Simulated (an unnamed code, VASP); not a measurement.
**Two plane-wave programs on PbO**

```xyz
4
Lattice="3.9804 0.0000 0.0000 0.0000 3.9804 0.0000 0.0000 0.0000 5.0009" Properties=species:S:1:pos:R:3 pbc="T T T"
Pb    0.0000    1.9902    1.1834
Pb    1.9902    0.0000    3.8175
O     0.0000    0.0000    0.0000
O     1.9902    1.9902    0.0000
```

Alike in both runs: task single point; functional PBE-based screened hybrid with 30 % exact exchange with a share of 0.3 of exact exchange and HFSCREEN = 0.3; k mesh 4 × 4 × 2; no spin polarisation.

|  | VASP | unnamed code |
| --- | --- | --- |
| version | VASP 6.6.1 | unnamed code |
| potentials or method | VASP PAW PBE potentials, release 64 (Pb_d, O) | plane waves |
| plane-wave cutoff (eV) | 520 | 420 |
| occupations | gaussian, width 0.01 eV | fixed |
| valence electrons in the cell | 40 | 40 |

VASP gave:

| Property | Result |
| --- | --- |
| gap on the k mesh at the Fermi level (eV) | 1.83 |
| pressure (GPa) | 0.3 |
| traceless stress, the component that is largest in VASP (GPa) | 0.16 |
| rms of the force components (eV/Å) | 0.118 |

**Question.** What did the unnamed code give for the same quantities?

**Answer.** gap on the k mesh at the Fermi level (eV): 1.82; pressure (GPa): 0.2; traceless stress, the component that is largest in VASP (GPa): 0.19; rms of the force components (eV/Å): 0.146.

VASP's potentials were made for PBE, not for PBE-based screened hybrid with 30 % exact exchange. Atom by atom the forces differ by 0.028 eV/Å (rms over components). The unnamed code's warnings: stress exchange threshold loose, stress scf threshold loose.

The k mesh is coarse, so the values compare programs but aren't converged. Neither program's run includes spin-orbit coupling.

Run times:

- unnamed code: 11 s of wall time on 4 threads (processor not recorded), started by `dft run input.yaml --threads 4 --pin off --max-ram 3686MiB --backend cpu --events-out ev --progress --plain --runs-dir out`.

Each time is that of a single run on a shared host, so it is rough. A time includes anything else that the run computed. The unnamed code was a development build. These times show the scale of the cost.
